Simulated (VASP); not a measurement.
# LaP (Fm-3m) in VASP: further runs, part 2 of 2

VASP 6.6.1. The steps go on from the part before.

**3. Single point, LDA**

This run uses another cell than the first one, of 27.34 Å³/atom.

The input, INCAR:

```
PREC = Accurate
ENCUT = 500
EDIFF = 1E-6
ISMEAR = 0
SIGMA = 0.1
LREAL = False
LASPH = True
NELM = 200
ALGO = Normal
ISIF = 2
LWAVE = False
LCHARG = False
GGA = CA
NBANDS = 15
GGA_COMPAT = False
LMAXMIX = 6
```

The input, KPOINTS:

```
Automatic mesh
0
Gamma
  6 6 6
```

The input, POSCAR:

```
LaP
1.0
    0.0000000000      3.0125000000      3.0125000000
    3.0125000000      0.0000000000      3.0125000000
    3.0125000000      3.0125000000      0.0000000000
La P
1 1
Direct
    0.0000000000      0.0000000000      0.0000000000
    0.5000000000      0.5000000000      0.5000000000
```

Potentials or basis: VASP PAW LDA potentials, release 64 (La, P).

Command:

```sh
$ cat potpaw_LDA.64/La/POTCAR potpaw_LDA.64/P/POTCAR > POTCAR
$ mpirun -np 1 vasp_std > vasp.out
```

OUTCAR:

```text
PREC = Accurate
   ENCUT = 500
   EDIFF = 1E-6
   ISMEAR = 0
   LREAL = False
   LASPH = True
   NELM = 200
   ISIF = 2
   GGA = CA

 ion  position               nearest neighbor table
   1  0.000  0.000  0.000-   2 3.01   2 3.01   2 3.01   2 3.01   2 3.01   2 3.01
   2  0.500  0.500  0.500-   1 3.01   1 3.01   1 3.01   1 3.01   1 3.01   1 3.01

  LATTYP: Found a face centered cubic cell.
 ALAT       =     6.0250000000

  Lattice vectors:

 A1 = (   0.0000000000,   3.0125000000,   3.0125000000)
 A2 = (   3.0125000000,   0.0000000000,   3.0125000000)
 A3 = (   3.0125000000,   3.0125000000,   0.0000000000)

Analysis of symmetry for initial positions (statically):
=====================================================================
 Subroutine PRICEL returns:
 Original cell was already a primitive cell.

 Routine SETGRP: Setting up the symmetry group for a
 face centered cubic supercell.

 Subroutine GETGRP returns: Found 48 space group operations
 (whereof 48 operations were pure point group operations)
 out of a pool of 48 trial point group operations.

The static configuration has the point symmetry O_h .

Analysis of symmetry for dynamics (positions and initial velocities):
=====================================================================
 Subroutine PRICEL returns:
 Original cell was already a primitive cell.

 Routine SETGRP: Setting up the symmetry group for a
 face centered cubic supercell.

 Subroutine GETGRP returns: Found 48 space group operations
 (whereof 48 operations were pure point group operations)
 out of a pool of 48 trial point group operations.

The dynamic configuration has the point symmetry O_h .

 Subroutine INISYM returns: Found 48 space group operations
 (whereof 48 operations are pure point group operations),
 and found     1 'primitive' translations

----------------------------------------------------------------------------------------

                                     Primitive cell

  volume of cell :      54.6778

  direct lattice vectors                    reciprocal lattice vectors
     0.000000000  3.012500000  3.012500000    -0.165975104  0.165975104  0.165975104
     3.012500000  0.000000000  3.012500000     0.165975104 -0.165975104  0.165975104
[... 111 lines left out ...]
 maximum number of plane-waves:      1411
   NGX = 15   NGY = 15   NGZ = 15

 number of electron      15.9999999 magnetization

 Free energy of the ion-electron system (eV)
  ---------------------------------------------------
  ext. energy  EPLUGINS =         0.00000000
  ---------------------------------------------------
  free energy    TOTEN  =       -14.67551295 eV

  energy without entropy =      -14.67435318  energy(sigma->0) =      -14.67493306

 E-fermi :   6.3041     XC(G=0):  -9.9339

 val. band max:        6.1926324238   @ k =   0.5000   0.5000   0.0000
 cond. band min:       6.3898454376   @ k =   0.0000   0.0000   0.0000
 fundamental gap:      0.1972130139
 Fermi energy:         6.3041390861

 k-point     1 :       0.0000    0.0000    0.0000
  band No.  band energies     occupation
      1     -25.3386      2.00000
      2      -8.8982      2.00000
      3      -8.8982      2.00000
      4      -8.8982      2.00000
      5      -2.8280      2.00000
      6       6.3898      0.22549
      7       6.3898      0.22549
      8       6.3898      0.22548
      9       8.0162      0.00000
     10       8.0162      0.00000
     11       8.0162      0.00000
     12       8.7879      0.00000
     13       8.9121      0.00000
     14       8.9121      0.00000
[... 257 lines left out ...]
      2      -9.3362      2.00000
      3      -9.1811      2.00000
      4      -9.1438      2.00000
      5      -2.1468      2.00000
      6       4.9675      2.00000
      7       5.3416      2.00000
      8       5.4189      2.00000
      9       7.6584      0.00000
     10       8.8569      0.00000
     11       9.0985      0.00000
     12       9.1432      0.00000
     13       9.1722      0.00000
     14       9.2574      0.00000
     15       9.3454      0.00000

------------------------ aborting loop because EDIFF is reached ----------------------------------------

  FORCE on cell =-STRESS in cart. coord.  units (eV):
  Direction    XX          YY          ZZ          XY          YZ          ZX
  --------------------------------------------------------------------------------------
  -------------------------------------------------------------------------------------
  Total       -1.0789120     -1.0789120     -1.0789120      0.0000000     -0.0000000     -0.0000000
  in kB      -31.6144356    -31.6144356    -31.6144356      0.0000000     -0.0000000     -0.0000000
  external PRESSURE =     -31.6144356 kB  Pullay stress =       0.0000000 kB

 VOLUME and BASIS-vectors are now :
 -----------------------------------------------------------------------------
  energy-cutoff  :      500.00
  volume of cell :       54.68
      direct lattice vectors                 reciprocal lattice vectors
     0.000000000  3.012500000  3.012500000    -0.165975104  0.165975104  0.165975104
     3.012500000  0.000000000  3.012500000     0.165975104 -0.165975104  0.165975104
     3.012500000  3.012500000  0.000000000     0.165975104  0.165975104 -0.165975104

 POSITION                                       TOTAL-FORCE (eV/Angst)
 -----------------------------------------------------------------------------------
      0.00000      0.00000      0.00000         0.000000      0.000000      0.000000
      3.01250      3.01250      3.01250        -0.000000     -0.000000     -0.000000
 -----------------------------------------------------------------------------------
    total drift:                                0.000000     -0.000000     -0.000000

  FREE ENERGIE OF THE ION-ELECTRON SYSTEM (eV)
  ---------------------------------------------------
  free  energy   TOTEN  =       -14.6755129458 eV

  energy  without entropy=      -14.6743531825  energy(sigma->0) =      -14.67493306
```

OSZICAR:

```text
N       E                     dE             d eps       ncg     rms          rms(c)
DAV:   1     0.123698621104E+03    0.12370E+03   -0.55520E+03   488   0.133E+03
DAV:   2     0.159373314392E+00   -0.12354E+03   -0.11085E+03   568   0.195E+02
DAV:   3    -0.143440123145E+02   -0.14503E+02   -0.13233E+02   718   0.940E+01
DAV:   4    -0.150353136655E+02   -0.69130E+00   -0.68873E+00   835   0.178E+01
DAV:   5    -0.150570024990E+02   -0.21689E-01   -0.21685E-01   691   0.278E+00    0.428E+00
DAV:   6    -0.147011769260E+02    0.35583E+00   -0.14445E+00   797   0.502E+00    0.290E+00
DAV:   7    -0.146814627705E+02    0.19714E-01   -0.61840E-02   835   0.155E+00    0.137E+00
DAV:   8    -0.146758635954E+02    0.55992E-02   -0.11887E-02   827   0.116E+00    0.208E-01
DAV:   9    -0.146755613939E+02    0.30220E-03   -0.10626E-03   882   0.319E-01    0.130E-01
DAV:  10    -0.146755363859E+02    0.25008E-04   -0.67673E-04   827   0.277E-01    0.496E-02
DAV:  11    -0.146755209739E+02    0.15412E-04   -0.34852E-04   859   0.182E-01    0.157E-02
DAV:  12    -0.146755129639E+02    0.80100E-05   -0.62206E-05   853   0.678E-02    0.297E-03
DAV:  13    -0.146755129458E+02    0.18079E-07   -0.10849E-06   507   0.905E-03
   1 F= -.14675513E+02 E0= -.14674933E+02  d E =-.115976E-02
```

It took 17 s on 1 thread of Intel Xeon 8481C, shared host; peak memory 0.16 GiB.

Results:

```yaml
Free_energy: -14.6755 eV
Pressure: -3.2 GPa
Band_gap_on_the_k_mesh: zero (bands 8 and 9 overlap by 0.20 eV)
```

Levels at points of the mesh, in eV from the Fermi level:
| k point | band 6 | band 7 | band 8 | band 9 | band 10 | band 11 |
| --- | --- | --- | --- | --- | --- | --- |
| (0.00, 0.00, 0.00) | 0.09 | 0.09 | 0.09 | 1.71 | 1.71 | 1.71 |
| (0.50, 0.00, 0.00) | -3.08 | -1.67 | -1.67 | 2.35 | 2.62 | 2.62 |
| (0.50, 0.50, 0.00) | -0.87 | -0.17 | -0.11 | -0.11 | 2.75 | 2.79 |

Caveat: the cell stands under tension; semilocal functionals underestimate gaps, and a narrow one can read as zero; spin-orbit coupling is left out, which moves the levels of the heavy elements.

**4. Single point, LDA**

This run uses another cell than the first one, of 21.97 Å³/atom.

The input, INCAR:

```
SYSTEM = LaP
PREC = Accurate
ENCUT = 500
EDIFF = 1E-6
ISMEAR = 0
SIGMA = 0.1
LREAL = .FALSE.
LASPH = .TRUE.
NELM = 200
ALGO = Normal
ISIF = 2
LWAVE = .FALSE.
LCHARG = .TRUE.
LELF = .TRUE.
LVHAR = .TRUE.
NBANDS = 15
GGA_COMPAT = .FALSE.
LMAXMIX = 6
```

The input, KPOINTS:

```
Automatic mesh
0
G
  14 14 14
  0 0 0
```

The input, POSCAR:

```
LaP
1.0
    0.0000000000      2.8008008241      2.8008008241
    2.8008008241      0.0000000000      2.8008008241
    2.8008008241      2.8008008241      0.0000000000
La P
1 1
Direct
    0.0000000000      0.0000000000      0.0000000000
    0.5000000000      0.5000000000      0.5000000000
```

Potentials or basis: VASP PAW LDA potentials, release 64 (La, P).

Command:

```sh
$ cat potpaw_LDA.64/La/POTCAR potpaw_LDA.64/P/POTCAR > POTCAR
$ mpirun -np 1 vasp_std > vasp.out
```

OUTCAR:

```text
SYSTEM = LaP
   PREC = Accurate
   ENCUT = 500
   EDIFF = 1E-6
   ISMEAR = 0
   LREAL = .FALSE.
   LASPH = .TRUE.
   NELM = 200
   ISIF = 2

 ion  position               nearest neighbor table
   1  0.000  0.000  0.000-   2 2.80   2 2.80   2 2.80   2 2.80   2 2.80   2 2.80
   2  0.500  0.500  0.500-   1 2.80   1 2.80   1 2.80   1 2.80   1 2.80   1 2.80

  LATTYP: Found a face centered cubic cell.
 ALAT       =     5.6016016482

  Lattice vectors:

 A1 = (   0.0000000000,   2.8008008241,   2.8008008241)
 A2 = (   2.8008008241,   0.0000000000,   2.8008008241)
 A3 = (   2.8008008241,   2.8008008241,   0.0000000000)

[... 617 lines left out ...]

  FORCE on cell =-STRESS in cart. coord.  units (eV):
  Direction    XX          YY          ZZ          XY          YZ          ZX
  --------------------------------------------------------------------------------------
  -------------------------------------------------------------------------------------
  Total        5.4721701      5.4721701      5.4721701      0.0000000      0.0000000      0.0000000
  in kB      199.5232432    199.5232432    199.5232432      0.0000000      0.0000000      0.0000000
  external PRESSURE =     199.5232432 kB  Pullay stress =       0.0000000 kB

 VOLUME and BASIS-vectors are now :
 -----------------------------------------------------------------------------
  energy-cutoff  :      500.00
  volume of cell :       43.94
      direct lattice vectors                 reciprocal lattice vectors
     0.000000000  2.800800824  2.800800824    -0.178520370  0.178520370  0.178520370
     2.800800824  0.000000000  2.800800824     0.178520370 -0.178520370  0.178520370
     2.800800824  2.800800824  0.000000000     0.178520370  0.178520370 -0.178520370

 POSITION                                       TOTAL-FORCE (eV/Angst)
 -----------------------------------------------------------------------------------
      0.00000      0.00000      0.00000        -0.000000     -0.000000     -0.000000
      2.80080      2.80080      2.80080         0.000000      0.000000      0.000000
 -----------------------------------------------------------------------------------
    total drift:                               -0.000000      0.000000      0.000000

  FREE ENERGIE OF THE ION-ELECTRON SYSTEM (eV)
  ---------------------------------------------------
  free  energy   TOTEN  =       -14.2525907059 eV

  energy  without entropy=      -14.2512195844  energy(sigma->0) =      -14.25190515
```

stdout:

```text
POSCAR found type information on POSCAR LaP
 POSCAR found :  2 types and       2 ions
 scaLAPACK will be used
 LDA part: xc-table for (Slater(with rela. corr.)+CA(PZ))
 , standard interpolation
 POSCAR, INCAR and KPOINTS ok, starting setup
 FFT: planning ... GRIDC
 FFT: planning ... GRID_SOFT
 FFT: planning ... GRID
 WAVECAR not read
 entering main loop
```

Wall time 91 s (1 thread of Intel Xeon (Emerald Rapids), shared host); peak memory 0.22 GiB.

Results:

```yaml
Free_energy: -14.2526 eV
Pressure: 20.0 GPa
Band_gap_on_the_k_mesh: zero (bands 8 and 9 overlap by 0.32 eV)
```

Caveat: the cell stands under pressure; semilocal functionals underestimate gaps, and a narrow one can read as zero; spin-orbit coupling is left out, which moves the levels of the heavy elements.

**5. Single point, LDA**

This run uses another cell than the first one, of 20.69 Å³/atom.

The input, INCAR:

```
ALGO = Normal
EDIFF = 1E-6
ENCUT = 500
GGA = CA
GGA_COMPAT = False
ISIF = 2
ISMEAR = 0
LASPH = True
LCHARG = True
LELF = True
LMAXMIX = 6
LREAL = False
LVHAR = True
LWAVE = False
NBANDS = 15
NELM = 200
PREC = Accurate
SIGMA = 0.1
```

The input, KPOINTS:

```
k-points
0
Gamma
  14 14 14
```

The input, POSCAR:

```
LaP
1.0
    0.0000000000      2.7452884453      2.7452884453
    2.7452884453      0.0000000000      2.7452884453
    2.7452884453      2.7452884453      0.0000000000
La P
1 1
Direct
    0.0000000000      0.0000000000      0.0000000000
    0.5000000000      0.5000000000      0.5000000000
```

Command:

```sh
$ cat potpaw_LDA.64/La/POTCAR potpaw_LDA.64/P/POTCAR > POTCAR
$ mpirun -np 1 vasp_std > vasp.out
```

Wall time 45 s (1 thread of Intel Xeon 8481C, shared host); peak memory 0.21 GiB.

Results (log left out):

* Free energy: -13.8562 eV
* Pressure: 30.0 GPa
* Band gap on the k mesh: zero (bands 8 and 9 overlap by 0.39 eV)

Levels at points of the mesh, in eV from the Fermi level:
```tsv
k point	band 4	band 5	band 6	band 7	band 8	band 9	band 10	band 11	band 12	band 13
(0.00, 0.00, 0.00)	-14.35	-9.77	-0.03	-0.03	-0.03	1.41	1.41	1.41	2.68	2.68
(0.50, 0.00, 0.00)	-14.47	-6.91	-3.89	-2.48	-2.48	2.85	3.37	3.37	3.96	3.96
(0.50, 0.50, 0.00)	-14.89	-9.67	-1.12	-0.04	0.18	0.18	3.70	3.76	3.91	3.91
```

Caveat: the cell stands under pressure; semilocal functionals underestimate gaps, and a narrow one can read as zero; spin-orbit coupling is left out, which moves the levels of the heavy elements.

**6. The runs side by side**

| cell | k mesh | gap on the mesh (eV) | pressure (GPa) |
| --- | --- | --- | --- |
| a = 4.199 Å, angles 60.0°, 2 atoms | 14 × 14 × 14 | none | 0.0 |
| a = 4.260 Å, angles 60.0°, 2 atoms | 6 × 6 × 6 | none | -3.2 |
| a = 3.961 Å, angles 60.0°, 2 atoms | 14 × 14 × 14 | none | 20.0 |
| a = 3.882 Å, angles 60.0°, 2 atoms | 14 × 14 × 14 | none | 30.0 |

Alike in all rows: task single point; level LDA; potentials or basis VASP PAW LDA potentials, release 64 (La, P); no spin polarisation; cutoff (eV) 500; smearing gaussian 0.1 eV.

Caveats: semilocal functionals underestimate gaps, and a narrow one can read as zero; spin-orbit coupling is left out, which moves the levels of the heavy elements; the cell stands under pressure (at least some runs); the cell stands under tension (at least some runs).

Total energies depend on the potentials used, so only differences within one code and one set of settings carry meaning.

The gap in the log of VASP goes by the Fermi energy; the results here count the filled bands.